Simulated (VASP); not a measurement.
Input of a VASP 6.6.1 run:

The input INCAR:

```
  ALGO = Normal
  EDIFF = 1E-6
  ENCUT = 400
  GGA = PE
  GGA_COMPAT = F
  ISIF = 2
  ISMEAR = -1
  LASPH = T
  LCHARG = T
  LELF = T
  LREAL = Auto
  LVHAR = T
  LWAVE = F
  NBANDS = 158
  NELECT = 278.0
  NELM = 120
  PREC = Accurate
  SIGMA = 0.01
```

KPOINTS

```
k-points
0
Gamma
  1 1 1
```

File POSCAR:

```
In15P16
1.0
   -5.9082634700      5.9082634700     -5.9082634700
    5.9082634700      5.9082634700      5.9082634700
    5.9082634700     -5.9082634700     -5.9082634700
In P
15 16
Direct
    0.1747274822      0.1748834501      0.3828990551
    0.0050605394      0.2379397952      0.7446279304
    0.0103585428      0.4969662431      0.5060926134
   -0.0142915935      0.7223585275      0.2360167259
    0.2376513009      0.0053904163      0.7446972401
    0.2677218117      0.5143259970      0.2525020266
    0.2253357533      0.7532712484     -0.0083699720
    0.4967268327      0.0105928756      0.5060574084
    0.5142282526      0.2681108431      0.2526582485
    0.4938489989      0.4941226834     -0.0235658076
    0.5118706225      0.7498488384      0.7632560773
    0.7221760711     -0.0140705472      0.2359561328
    0.7529350244      0.2255565458     -0.0084544300
    0.7495857323      0.5122518681      0.7632956829
    0.7637786505      0.7641221525      0.5118085061
    0.0016156185      0.0019541275      0.7775409853
   -0.0118820023      0.2317016678      0.4824281304
    0.0036653748      0.4831255435      0.2489828031
   -0.0107044989      0.7727122399      0.0107215090
    0.2314637807     -0.0116761888      0.4825055644
    0.2451889641      0.2453735361      0.1947405538
    0.2508934321      0.5084739391     -0.0097405101
    0.2552748380      0.7578698077      0.7498975837
    0.4829756687      0.0039428675      0.2489878807
    0.5082113408      0.2512111228     -0.0096752625
    0.4676366438      0.4679169292      0.7076705400
    0.5089695162      0.7662512044      0.5125663429
    0.7723996269     -0.0104883610      0.0105921986
    0.7576151644      0.2555954906      0.7499228026
    0.7660701868      0.5093769117      0.5126403918
    0.7376541385      0.7378800086      0.2425466480
```

Potentials or basis: VASP PAW PBE potentials, release 64 (In_d, P).

The run is started by

```console
$ cat potpaw_PBE.64/In_d/POTCAR potpaw_PBE.64/P/POTCAR > POTCAR
$ mpirun -np 1 vasp_gam > vasp.out
```

Problem. Predict the largest force.

Solution. 0.884 eV/Å.

Forces on the atoms (eV/Å):
```
In   0.576  0.345 -0.574
In   0.009 -0.030 -0.051
In   0.023  0.040  0.075
In  -0.044  0.046  0.091
In   0.052 -0.032 -0.010
In  -0.033 -0.046 -0.053
In   0.028 -0.028  0.009
In  -0.073  0.040 -0.024
In   0.050 -0.048  0.034
In  -0.033  0.009  0.034
In   0.008 -0.024 -0.002
In  -0.091  0.045  0.045
In  -0.008 -0.029 -0.030
In   0.001 -0.025 -0.010
In  -0.024  0.030  0.023
P   -0.028 -0.040  0.027
P    0.087 -0.036  0.055
P    0.013  0.029  0.027
P   -0.020  0.023  0.093
P   -0.057 -0.034 -0.086
P   -0.243 -0.116  0.242
P    0.013 -0.003 -0.022
P    0.008 -0.028  0.013
P   -0.025  0.030 -0.013
P    0.021 -0.003 -0.014
P   -0.043 -0.042  0.043
P   -0.018 -0.030  0.010
P   -0.093  0.022  0.021
P   -0.014 -0.027 -0.003
P   -0.010 -0.029  0.015
P   -0.033 -0.009  0.033
```

Caveat: the k points lie up to 0.75 Å⁻¹ apart; the cell carries a net charge on a neutralising background, which shifts energy and pressure.

The PBE single point behind this (31 atoms in its input) took 6.1 min on one MPI rank of Intel Xeon 8481C. The host was shared with other jobs.
